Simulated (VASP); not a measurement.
# NbIn2Se3 (P6/mmm) in VASP: single point with PBE

Aim: the single point of NbIn2Se3 with PBE.

All numbers are computed with VASP 6.6.1; they aren't measurements. Logs are shortened: lines on timing, memory, paths and dates and some standing lists are left out, and cuts for length are marked.

**1. The cell of the first run**

It takes space group P6/mmm (No. 191, hexagonal). Conventional cell: a = 5.504 Å, b = 5.504 Å, c = 5.299 Å, α = 90.00°, β = 90.00°, γ = 120.00°. Within 3.5 Å of Nb (site symmetry 6/mmm) lie 2 Se at 2.65 Å and 6 In at 3.18 Å. In (site symmetry -6m2) has 2 Se at 2.65 Å and 3 Nb at 3.18 Å and 3 In at 3.18 Å within 3.5 Å. Se (site symmetry -6m2) has 2 In at 2.65 Å and 6 Se at 3.18 Å within 3.5 Å. Se (site symmetry 6/mmm) has 2 Nb at 2.65 Å and 6 Se at 3.18 Å within 3.5 Å.

The cell was generated, and may not be a known phase.

**2. Single point, PBE**

File INCAR:

```
SYSTEM = NbIn2Se3
PREC = Accurate
ENCUT = 500
EDIFF = 1E-6
ISMEAR = 0
SIGMA = 0.15
LREAL = .FALSE.
LASPH = .TRUE.
NELM = 120
ALGO = Normal
ISIF = 2
LWAVE = .FALSE.
LCHARG = .FALSE.
GGA = PE
NBANDS = 38
GGA_COMPAT = .FALSE.
```

File KPOINTS:

```
Automatic mesh
0
G
  3 3 2
  0 0 0
```

File POSCAR:

```
NbIn2Se3
1.0
    5.5039166719     -0.0000000030      0.0000000000
   -2.7519583333      4.7665316597      0.0000000000
    0.0000000000      0.0000000000      5.2987580055
Nb In Se
1 2 3
Direct
    0.0000000000      0.0000000000      0.0000000000
    0.3333333333      0.6666666667      0.0000000000
    0.6666666667      0.3333333333      0.0000000000
    0.3333333333      0.6666666667      0.5000000000
    0.6666666667      0.3333333333      0.5000000000
    0.0000000000      0.0000000000      0.5000000000
```

Potentials or basis: VASP PAW PBE potentials, release 64 (Nb_sv, In_d, Se).

On the command line:

```console
$ cat potpaw_PBE.64/Nb_sv/POTCAR potpaw_PBE.64/In_d/POTCAR potpaw_PBE.64/Se/POTCAR > POTCAR
$ mpirun -np 1 vasp_std > vasp.out
```

OUTCAR:

```text
SYSTEM = NbIn2Se3
   PREC = Accurate
   ENCUT = 500
   EDIFF = 1E-6
   ISMEAR = 0
   LREAL = .FALSE.
   LASPH = .TRUE.
   NELM = 120
   ISIF = 2
   GGA = PE

 ion  position               nearest neighbor table
   1  0.000  0.000  0.000-   6 2.65   6 2.65   2 3.18   3 3.18   2 3.18   3 3.18   3 3.18   2 3.18

   2  0.333  0.667  0.000-   4 2.65   4 2.65   1 3.18   3 3.18   3 3.18   1 3.18   1 3.18   3 3.18

   3  0.667  0.333  0.000-   5 2.65   5 2.65   1 3.18   2 3.18   2 3.18   1 3.18   1 3.18   2 3.18

   4  0.333  0.667  0.500-   2 2.65   2 2.65
   5  0.667  0.333  0.500-   3 2.65   3 2.65
   6  0.000  0.000  0.500-   1 2.65   1 2.65

  LATTYP: Found a hexagonal cell.
 ALAT       =     5.5039166719
 C/A-ratio  =     0.9627249687

  Lattice vectors:

 A1 = (   5.5039166719,  -0.0000000030,   0.0000000000)
 A2 = (  -2.7519583333,   4.7665316597,   0.0000000000)
 A3 = (   0.0000000000,   0.0000000000,   5.2987580055)

Analysis of symmetry for initial positions (statically):
=====================================================================
 Subroutine PRICEL returns:
 Original cell was already a primitive cell.

 Routine SETGRP: Setting up the symmetry group for a
 hexagonal supercell.

 Subroutine GETGRP returns: Found 24 space group operations
 (whereof 24 operations were pure point group operations)
 out of a pool of 24 trial point group operations.

The static configuration has the point symmetry D_6h.

Analysis of symmetry for dynamics (positions and initial velocities):
=====================================================================
 Subroutine PRICEL returns:
 Original cell was already a primitive cell.

 Routine SETGRP: Setting up the symmetry group for a
 hexagonal supercell.

 Subroutine GETGRP returns: Found 24 space group operations
 (whereof 24 operations were pure point group operations)
 out of a pool of 24 trial point group operations.

The dynamic configuration has the point symmetry D_6h.

 Subroutine INISYM returns: Found 24 space group operations
 (whereof 24 operations are pure point group operations),
 and found     1 'primitive' translations

----------------------------------------------------------------------------------------

                                     Primitive cell

  volume of cell :     139.0108

  direct lattice vectors                    reciprocal lattice vectors
     5.503916672 -0.000000003  0.000000000     0.181688797  0.104898076  0.000000000
    -2.751958333  4.766531660  0.000000000     0.000000000  0.209796152  0.000000000
     0.000000000  0.000000000  5.298758005     0.000000000  0.000000000  0.188723470

  length of vectors
     5.503916672  5.503916672  5.298758005     0.209796152  0.209796152  0.188723470

  position of ions in fractional coordinates (direct lattice)
     0.000000000  0.000000000  0.000000000
     0.333333333  0.666666667  0.000000000
     0.666666667  0.333333333  0.000000000
     0.333333333  0.666666667  0.500000000
     0.666666667  0.333333333  0.500000000
     0.000000000  0.000000000  0.500000000

  ion indices of the primitive-cell ions
   primitive index   ion index
                 1           1
                 2           2
                 3           3
                 4           4
                 5           5
                 6           6

----------------------------------------------------------------------------------------

 KPOINTS: Automatic mesh

Automatic generation of k-mesh.
 Grid dimensions read from file:
 generate k-points for:    3    3    2

 Generating k-lattice:

  Cartesian coordinates                     Fractional coordinates (reciprocal lattice)
     0.060562932  0.034966025  0.000000000     0.333333333 -0.000000000  0.000000000
     0.000000000  0.069932051  0.000000000     0.000000000  0.333333333  0.000000000
     0.000000000  0.000000000  0.094361735     0.000000000  0.000000000  0.500000000

  Length of vectors
     0.069932051  0.069932051  0.094361735

  Shift w.r.t. Gamma in fractional coordinates (k-lattice)
     0.000000000  0.000000000  0.000000000

 Subroutine IBZKPT returns following result:
 ===========================================

 Found      6 irreducible k-points:

 Following reciprocal coordinates:
            Coordinates               Weight
  0.000000  0.000000  0.000000      1.000000
  0.333333 -0.000000  0.000000      6.000000
  0.333333  0.333333  0.000000      2.000000
  0.000000  0.000000  0.500000      1.000000
  0.333333 -0.000000  0.500000      6.000000
  0.333333  0.333333  0.500000      2.000000
   k-points           NKPTS =      6   k-points in BZ     NKDIM =      6   number of bands    NBANDS=     38
   number of dos      NEDOS =    301   number of ions     NIONS =      6
   total plane-waves  NPLWV =  64000
   dimension x,y,z NGX =    40 NGY =   40 NGZ =   40
   dimension x,y,z NGXF=    80 NGYF=   80 NGZF=   80
   ions per type =               1   2   3
   NGX,Y,Z   is equivalent  to a cutoff of  12.08, 12.08, 12.55 a.u.
   NGXF,Y,Z  is equivalent  to a cutoff of  24.16, 24.16, 25.10 a.u.
 SYSTEM =  NbIn2Se3
   PREC   = accura    normal or accurate (medium, high low for compatibility)
   ISTART =      0    job   : 0-new  1-cont  2-samecut
   ICHARG =      2    charge: 1-file 2-atom 10-const
   ISPIN  =      1    spin polarized calculation?
   LNONCOLLINEAR =      F non collinear calculations
   LSORBIT =      F    spin-orbit coupling
   LASPH  =      T    aspherical Exc in radial PAW
   ENCUT  =  500.0 eV  36.75 Ry    6.06 a.u.  10.03 10.03  9.66*2*pi/ulx,y,z
   NELM   =    120;   NELMIN=  2; NELMDL= -5     # of ELM steps
   EDIFF  = 0.1E-05   stopping-criterion for ELM
   LREAL  =      F    real-space projection
   EDIFFG = 0.1E-04   stopping-criterion for IOM
   NSW    =      0    number of steps for IOM
   IBRION =     -1    ionic relax: 0-MD 1-quasi-New 2-CG
   NFREE  =      0    steps in history (QN), initial steepest desc. (CG)
   ISIF   =      2    stress and relaxation
   ISYM   =      2    0-nonsym 1-usesym 2-fastsym
   POTIM  = 0.5000    time-step for ionic-motion
   TEBEG  =    0.0;   TEEND  =   0.0 temperature during run
   PSTRESS=    0.0 pullay stress
   NELECT =      57.0000    total number of electrons
   NUPDOWN=      -1.0000    fix difference up-down
   EMIN   =  10.00;   EMAX   =-10.00  energy-range for DOS
   EFERMI =   0.00;   METHOD = LEGACY
   ISMEAR =     0;   SIGMA  =   0.15  broadening in eV -4-tet -1-fermi 0-gaus
   EFERMI_NEDOS =   21; number of points for ismear=-14 and -15
   IALGO  =     38    algorithm
   IMIX   =      4    mixing-type and parameters
     AMIX     =   0.40;   BMIX     =  1.00
     AMIX_MAG =   1.60;   BMIX_MAG =  1.00
  volume/ion in A,a.u.               =      23.17       156.35
  Fermi-wavevector in a.u.,A,eV,Ry     =   1.216234  2.298348 20.126065  1.479224
  Thomas-Fermi vector in A             =   2.351594
   LORBIT       =      0    0 simple, 1 ext, 2 COOP (PROOUT), +10 PAW based schemes
   GGA     = PE    functional components
   LHFCALC =     F    Hartree Fock is set to
   AEXX    =    0.0000 exact exchange contribution
   IVDW    =     0    specifies the selected vdW correction
   LEPSILON=     F    determine dielectric tensor
   LRPA    =     F    only Hartree local field effects (RPA)
 non-spin polarized calculation
 Gauss-broadening in eV      SIGMA  =   0.15
  energy-cutoff  :      500.00
  volume of cell :      139.01
 maximum number of plane-waves:      3552
   NGX = 21   NGY = 21   NGZ = 19

 number of electron      57.0000003 magnetization

 Free energy of the ion-electron system (eV)
  ---------------------------------------------------
  ext. energy  EPLUGINS =         0.00000000
  ---------------------------------------------------
  free energy    TOTEN  =       -23.20711634 eV

  energy without entropy =      -23.12372876  energy(sigma->0) =      -23.16542255

 E-fermi :   6.5515     XC(G=0): -10.3980

 val. band max:        6.4633524323   @ k =   0.3333   0.3333   0.0000
 cond. band min:       6.6158829949   @ k =   0.3333   0.3333   0.0000
 fundamental gap:      0.1525305626
 Fermi energy:         6.5514858480

 k-point     1 :       0.0000    0.0000    0.0000
  band No.  band energies     occupation
      1     -48.7440      2.00000
      2     -24.9375      2.00000
      3     -24.7387      2.00000
      4     -24.7387      2.00000
      5      -8.8806      2.00000
      6      -8.4204      2.00000
[... 30 lines left out ...]
     37      10.5655      0.00000
     38      11.1325      0.00000

 k-point     2 :       0.3333   -0.0000    0.0000
  band No.  band energies     occupation
      1     -48.7440      2.00000
      2     -24.9375      2.00000
      3     -24.7393      2.00000
      4     -24.7386      2.00000
      5      -8.7303      2.00000
      6      -8.4953      2.00000
[... 30 lines left out ...]
     37      12.2627      0.00000
     38      12.5950      0.00000

 k-point     3 :       0.3333    0.3333    0.0000
  band No.  band energies     occupation
      1     -48.7440      2.00000
      2     -24.9375      2.00000
      3     -24.7391      2.00000
      4     -24.7391      2.00000
      5      -8.5942      2.00000
      6      -8.5942      2.00000
[... 30 lines left out ...]
     37      11.4663      0.00000
     38      11.8862      0.00000

 k-point     4 :       0.0000    0.0000    0.5000
  band No.  band energies     occupation
      1     -48.7440      2.00000
      2     -24.9410      2.00000
      3     -24.7385      2.00000
      4     -24.7385      2.00000
      5      -8.3443      2.00000
      6      -8.1666      2.00000
[... 30 lines left out ...]
     37       9.9441      0.00000
     38      10.0428      0.00000

 k-point     5 :       0.3333   -0.0000    0.5000
  band No.  band energies     occupation
      1     -48.7440      2.00000
      2     -24.9410      2.00000
      3     -24.7391      2.00000
      4     -24.7384      2.00000
      5      -8.3155      2.00000
      6      -8.2397      2.00000
[... 30 lines left out ...]
     37      11.1666      0.00000
     38      11.9406      0.00000

 k-point     6 :       0.3333    0.3333    0.5000
  band No.  band energies     occupation
      1     -48.7440      2.00000
      2     -24.9410      2.00000
      3     -24.7389      2.00000
      4     -24.7389      2.00000
      5      -8.2814      2.00000
      6      -8.2814      2.00000
[... 30 lines left out ...]
     37      10.9471      0.00000
     38      10.9471      0.00000

------------------------ aborting loop because EDIFF is reached ----------------------------------------

  FORCE on cell =-STRESS in cart. coord.  units (eV):
  Direction    XX          YY          ZZ          XY          YZ          ZX
  --------------------------------------------------------------------------------------
  -------------------------------------------------------------------------------------
  Total       -0.1908190     -0.1908190     -0.3443304     -0.0000000     -0.0000000      0.0000000
  in kB       -2.1992964     -2.1992964     -3.9686013     -0.0000000     -0.0000000      0.0000000
  external PRESSURE =      -2.7890647 kB  Pullay stress =       0.0000000 kB

 VOLUME and BASIS-vectors are now :
 -----------------------------------------------------------------------------
  energy-cutoff  :      500.00
  volume of cell :      139.01
      direct lattice vectors                 reciprocal lattice vectors
     5.503916672 -0.000000003  0.000000000     0.181688797  0.104898076  0.000000000
    -2.751958333  4.766531660  0.000000000     0.000000000  0.209796152  0.000000000
     0.000000000  0.000000000  5.298758005     0.000000000  0.000000000  0.188723470

 POSITION                                       TOTAL-FORCE (eV/Angst)
 -----------------------------------------------------------------------------------
      0.00000      0.00000      0.00000         0.000000     -0.000000      0.000000
      0.00000      3.17769      0.00000        -0.000000     -0.000000     -0.000000
      2.75196      1.58884      0.00000         0.000000      0.000000      0.000000
      0.00000      3.17769      2.64938         0.000000      0.000000      0.000000
      2.75196      1.58884      2.64938        -0.000000     -0.000000     -0.000000
      0.00000      0.00000      2.64938         0.000000     -0.000000      0.000000
 -----------------------------------------------------------------------------------
    total drift:                                0.000000     -0.000000      0.000000

  FREE ENERGIE OF THE ION-ELECTRON SYSTEM (eV)
  ---------------------------------------------------
  free  energy   TOTEN  =       -23.2071163440 eV

  energy  without entropy=      -23.1237287589  energy(sigma->0) =      -23.16542255
```

Run time: 40 s. Hardware: 1 thread of Intel Xeon 8481C, shared host; peak memory 0.25 GiB.

What came out:

| Item | Value |
| --- | --- |
| Free energy | -23.2071 eV |
| Pressure | -0.3 GPa |
| Band gap on the k mesh | zero (an odd number of electrons rules out a gap without spin polarisation) |

Stress tensor (GPa, compression positive):
```
-0.22  0.00  0.00
 0.00 -0.22  0.00
 0.00  0.00 -0.40
```

Levels at points of the mesh, in eV from the Fermi level:
```tsv
k point	band 26	band 27	band 28	band 29	band 30	band 31
(0.00, 0.00, 0.00)	-1.08	-1.08	-0.94	-0.17	-0.17	1.21
(0.00, 0.00, 0.50)	-2.06	-0.51	0.68	0.68	1.51	1.51
```

Caveat: the k points lie up to 0.59 Å⁻¹ apart, too coarse for converged energies and pressures of a metal; spin-orbit coupling is left out, which moves the levels of the heavy elements; an odd number of electrons without spin polarisation forces a metal; a magnetic or distorted state may lie lower.

The gap in the log of VASP goes by the Fermi energy; the results here count the filled bands.